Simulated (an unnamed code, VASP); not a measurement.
## SnGe in VASP and in the unnamed code

The input INCAR:

```
PREC = Accurate ; ENCUT = 410
EDIFF = 1E-6 ; ISMEAR = 0
SIGMA = 0.05 ; LREAL = False
LASPH = True ; NELM = 120
ALGO = Normal ; ISIF = 2
LWAVE = False ; LCHARG = False
LDIPOL = True ; IDIPOL = 3
DIPOL = 0.5 0.5 0.400 ; GGA = PE
IVDW = 12 ; NBANDS = 36
GGA_COMPAT = False ; NELMDL = -8
```

Contents of KPOINTS:

```
Automatic mesh
0
Gamma
  9 9 1
```

The input POSCAR:

```
SnGe
1.0
    4.3384064002      0.0000000000      0.0000000000
   -2.1692032001      3.7571701546      0.0000000000
    0.0000000000      0.0000000000     19.0541874656
Ge Sn
2 2
Direct
    0.3333333333      0.6666666667      0.2769519163
    1.2222222222     -0.2222222222      0.5644002131
    0.6666666667      0.3333333333      0.2361685592
    0.8888888889      0.1111111111      0.5236168559
```

Input for the unnamed code:

```yaml
crystal:
  lattice:
    - [4.3384064002, 0.0, 0.0]
    - [-2.1692032001, 3.7571701546, 0.0]
    - [0.0, 0.0, 19.0541874656]
  atoms:
    - { symbol: Ge, position: [0.3333333333, 0.6666666667, 0.2769519163] }
    - { symbol: Sn, position: [0.6666666667, 0.3333333333, 0.2361685592] }
    - { symbol: Ge, position: [1.2222222222, -0.2222222222, 0.5644002131] }
    - { symbol: Sn, position: [0.8888888889, 0.1111111111, 0.5236168559] }
basis:
  ecutwfc: 420
kpoints:
  mp_grid: { grid: [9, 9, 1] }
hamiltonian:
  xc: pbe
  pseudopotentials: { kind: paw, paw: { folder: soft_1 } }
  dispersion: d3bj
scf:
  occupations: { method: gaussian, width: 0.05 }
output:
  forces: true
  eigenvalues: true
efield:
  axis: 3
  dipole_correction: true
  ramp_width: 0.04
```

Alike in both runs: task single point; functional PBE; dispersion D3(BJ); k mesh 9 × 9 × 1; occupations gaussian, width 0.05 eV; no spin polarisation.

```csv
,VASP,unnamed code
version,VASP 6.6.1,unnamed code
potentials or method,"VASP PAW PBE potentials, release 64 (Ge_d, Sn_d), cutoff 410 eV","scalar-relativistic, plane waves, PAW"
valence electrons in the cell,56,56
```

|  | VASP | unnamed code | unnamed code less VASP |
| --- | --- | --- | --- |
| gap on the k mesh at the Fermi level (eV) | 0.03 | 0.03 | 0.000 |
| least direct gap on the mesh (eV) | 0.03 | 0.03 | 0.000 |
| rms of the force components (eV/Å) | 0.039 | 0.038 | -0.0008 |

Cost of the runs:

- unnamed code: 25 s of wall time on 1 thread of an Arm Neoverse V1, started by `dft run input.yaml --threads 1 --pin off --max-ram 3072MiB --backend cpu --events-out ev --progress --plain --runs-dir out`.

Each time is that of a single run on a shared host, so it is rough. A time includes anything else that the run computed. The unnamed code was a development build.
